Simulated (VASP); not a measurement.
Ga3BSb2, 6 atoms in the cell. It takes space group P4/mmm (No. 123, tetragonal). Conventional cell: a = 3.386 Å, b = 3.386 Å, c = 10.124 Å, α = 90.00°, β = 90.00°, γ = 90.00°. Ga (site symmetry 4mm) has 4 Sb at 2.84 Å and 4 B at 3.03 Å and 6 Ga at 3.20 to 3.72 Å within 3.8 Å. Within 3.9 Å of Ga (site symmetry 4/mmm) lie 8 Sb at 2.92 Å and 6 Ga at 3.20 to 3.39 Å. B (site symmetry 4/mmm) has 8 Ga at 3.03 Å and 2 Sb at 3.38 Å and 4 B at 3.39 Å within 4.0 Å. Sb (site symmetry 4mm) has 8 Ga at 2.84 to 2.92 Å and 5 Sb at 3.36 to 3.39 Å and 1 B at 3.38 Å within 3.7 Å. The cell was generated, and may not be a known phase.

```yaml
Program: VASP 6.6.1
Task: relaxation of cell and atoms
Functional: PBE
Potentials_or_basis: VASP PAW PBE potentials, release 64 (Ga_d, B, Sb)
Cutoff: 600 eV
k_mesh: 6 × 6 × 2
Occupations: gaussian, width 0.1 eV
Spin: no spin polarisation
Dipole_correction: no
Further_INCAR_settings: ALGO = Normal; EDIFF = 1e-07; IBRION = 2; EDIFFG = -0.04; NSW = 90; ISIF = 3
```

Potentials or basis: VASP PAW PBE potentials, release 64 (Ga_d, B, Sb).

Command:

```sh
$ cat potpaw_PBE.64/Ga_d/POTCAR potpaw_PBE.64/B/POTCAR potpaw_PBE.64/Sb/POTCAR > POTCAR
$ mpirun -np 1 vasp_std > vasp.out
```

Hardware: 1 thread of Intel(R) Xeon(R) Platinum 8488C (Sapphire Rapids), on a shared host.

Estimate the wall time of this run.

Wall time 25 min on 1 thread of Intel(R) Xeon(R) Platinum 8488C (Sapphire Rapids), on a shared host, peak memory 0.3 GiB. Counts: scf iterations 350, k points 20, ion steps 36.
